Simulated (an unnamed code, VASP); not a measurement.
# One calculation of BAs, two programs

INCAR

```
SYSTEM = BAs
  PREC = Accurate
  ENCUT = 500
  EDIFF = 1E-6
  ISMEAR = 0
  SIGMA = 0.01
  LREAL = .False.
  LASPH = .True.
  NELM = 120
  ALGO = Normal
  ISIF = 2
  LWAVE = .False.
  LCHARG = .True.
  GGA = PE
  LELF = .True.
  LVHAR = .True.
  NBANDS = 11
  GGA_COMPAT = .False.
```

KPOINTS

```
Automatic mesh
0
Gamma
  5 5 5
  0 0 0
```

POSCAR

```
BAs
1.0
    0.0000000000      2.3885000000      2.3885000000
    2.3885000000      0.0000000000      2.3885000000
    2.3885000000      2.3885000000      0.0000000000
B As
1 1
Direct
   -0.0223039493     -0.0041144115     -0.0155244005
    0.2260238999      0.2467899202      0.2356181845
```

Input for the unnamed code:

```yaml
crystal:
  lattice:
    - [0.0, 2.3885, 2.3885]
    - [2.3885, 0.0, 2.3885]
    - [2.3885, 2.3885, 0.0]
  atoms:
    - { symbol: B, position: [-0.022303949251245986, -0.004114411486647158, -0.01552440052650979] }
    - { symbol: As, position: [0.226023899870746, 0.24678992023694593, 0.23561818445245533] }
basis:
  ecutwfc: 557.833418042754
kpoints:
  mp_grid:
    grid: [5, 5, 5]
hamiltonian:
  xc: pbe
scf:
  occupations:
    method: fixed
output:
  forces: true
```

Alike in both runs: task single point; functional PBE; k mesh 5 × 5 × 5; no spin polarisation.

```csv
,VASP,unnamed code
version,VASP 6.6.1,unnamed code
potentials or method,"VASP PAW PBE potentials, release 64 (B, As), cutoff 500 eV","plane waves, PAW"
occupations,"gaussian, width 0.01 eV",fixed
valence electrons in the cell,8,18
```

|  | VASP | unnamed code | unnamed code less VASP |
| --- | --- | --- | --- |
| rms of the force components (eV/Å) | 0.053 | 0.052 | -0.0007 |

Atom by atom the forces differ by 0.001 eV/Å (rms over components). VASP's potentials hold 8 valence electrons a cell and the unnamed code's 18, so a difference there can come from the potentials and not from the codes.

The k mesh is coarse, so the values compare programs but aren't converged.
